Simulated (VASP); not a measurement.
NaFeN:

```
CELL_PARAMETERS angstrom
2.99928 0.00000 0.00000
-1.49964 2.59745 0.00000
0.00000 0.00000 9.88780
ATOMIC_POSITIONS crystal
Na 0.66667 0.33333 0.76181
Na 0.33333 0.66667 0.26181
Fe 0.00000 0.00000 0.51829
Fe 0.00000 0.00000 0.01829
N 0.33333 0.66667 0.56454
N 0.66667 0.33333 0.06454
```

* Program: VASP 6.6.1
* Task: relaxation of cell and atoms
* Functional: LDA
* Potentials or basis: VASP PAW LDA potentials, release 64 (Na_pv, Fe, N)
* Cutoff: 600 eV
* k mesh: 12 × 12 × 2
* Occupations: fermi-dirac, width 0.02 eV
* Spin: no spin polarisation

At the start: pressure -7.7 GPa; volume 12.84 Å³/atom.

Task: How do energy, volume and symmetry change on relaxing?

Result: Over 20 steps the energy falls by 19.8 meV/atom and the volume is 11.97 Å³/atom (-6.8 %); space group P6_3mc (No. 186, to 0.1 Å) before and after.

The path:
```csv
step,energy change (eV),largest force (eV/Å),pressure (GPa),volume (Å³)
1,0.0000,0.3889,-7.68,77.03
2,0.0176,1.1547,8.24,70.37
3,-0.0920,0.3422,-0.84,73.72
4,-0.1133,0.0582,-0.33,72.60
5,-0.1160,0.0938,-0.08,72.05
6,-0.1186,0.0217,0.15,71.84
7,-0.1189,0.0338,0.34,71.72
8,-0.1189,0.0260,0.27,71.74
9,-0.1188,0.0441,-0.37,71.94
10,-0.1190,0.0139,0.03,71.82
11,-0.1190,0.0152,-0.03,71.83
12,-0.1190,0.0152,0.07,71.83
13,-0.1190,0.0082,-0.08,71.87
14,-0.1190,0.0098,-0.08,71.86
15,-0.1190,0.0115,0.02,71.84
16,-0.1190,0.0113,0.00,71.84
17,-0.1190,0.0114,0.02,71.84
18,-0.1191,0.0062,0.03,71.84
19,-0.1191,0.0019,-0.09,71.84
20,-0.1191,0.0019,0.02,71.82
```

Final structure:
```cif
data_structure
_symmetry_space_group_name_H-M 'P 1'
_symmetry_Int_Tables_number 1
_cell_length_a 2.9489
_cell_length_b 2.9489
_cell_length_c 9.5365
_cell_angle_alpha 90.000
_cell_angle_beta 90.000
_cell_angle_gamma 120.000
_cell_volume 71.82
loop_
_atom_site_label
_atom_site_type_symbol
_atom_site_fract_x
_atom_site_fract_y
_atom_site_fract_z
_atom_site_occupancy
Na1 Na 0.66667 0.33333 0.76146 1
Na2 Na 0.33333 0.66667 0.26146 1
Fe1 Fe 0.00000 0.00000 0.51770 1
Fe2 Fe 0.00000 0.00000 0.01770 1
N1 N 0.33333 0.66667 0.56548 1
N2 N 0.66667 0.33333 0.06548 1
```

Run time: the LDA cell relaxation behind this (6 atoms in its input) took 14 min of wall time on one MPI rank of Intel Xeon 6975P-C (Granite Rapids). The command was `mpirun -np 1 vasp_std > vasp.out`. The host was shared, so the time is rough.
